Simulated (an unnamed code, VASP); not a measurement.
# One calculation of AgCl, two programs

```
Ag Cl
1.0
     0.00000    2.73500    2.73500
     2.73500    0.00000    2.73500
     2.73500    2.73500    0.00000
Ag Cl
1 1
Direct
  0.00000 0.00000 0.00000
  0.50000 0.50000 0.50000
```

Alike in both runs: task single point; functional PBE-based screened hybrid with a share of 0.25 of exact exchange and HFSCREEN = 0.15; k mesh 4 × 4 × 4; occupations fermi-dirac, width 0.05 eV; no spin polarisation.

```csv
,VASP,unnamed code
version,VASP 6.6.1,unnamed code
potentials or method,"VASP PAW PBE potentials, release 64 (Ag, Cl)",unnamed-code PAW
plane-wave cutoff (eV),520,420
valence electrons in the cell,18,26
```

The unnamed code gave:

* gap on the k mesh at the Fermi level (eV): 2.58
* least direct gap on the mesh (eV): 4.99
* pressure (GPa): 3.8

**Question.** Which values does VASP return?

**Answer.** gap on the k mesh at the Fermi level (eV): 2.56; least direct gap on the mesh (eV): 4.99; pressure (GPa): 3.5.

VASP's potentials were made for PBE, not for PBE-based screened hybrid. VASP's potentials hold 18 valence electrons a cell and the unnamed code's 26, so a difference there can come from the potentials and not from the codes.

The k mesh is coarse, so the values compare programs but aren't converged.

Time and hardware:

|  | VASP | unnamed code |
| --- | --- | --- |
| wall time | not given | 6 s |
| run on | 1 core | 2 threads |
| processor | Intel Xeon Platinum 8259CL (Skylake/Cascade Lake) | Arm Neoverse V2 |
| launch command | `mpirun -np 1 vasp_std > vasp.out` | `dft run input.yaml --threads 2 --pin off --max-ram 5632MiB --backend cpu --events-out ev --progress --plain --runs-dir out` |

Each run was timed once on a shared host, so it is rough. A run may also have computed things that aren't shown. The unnamed code was a development build. These times show the scale of the cost.
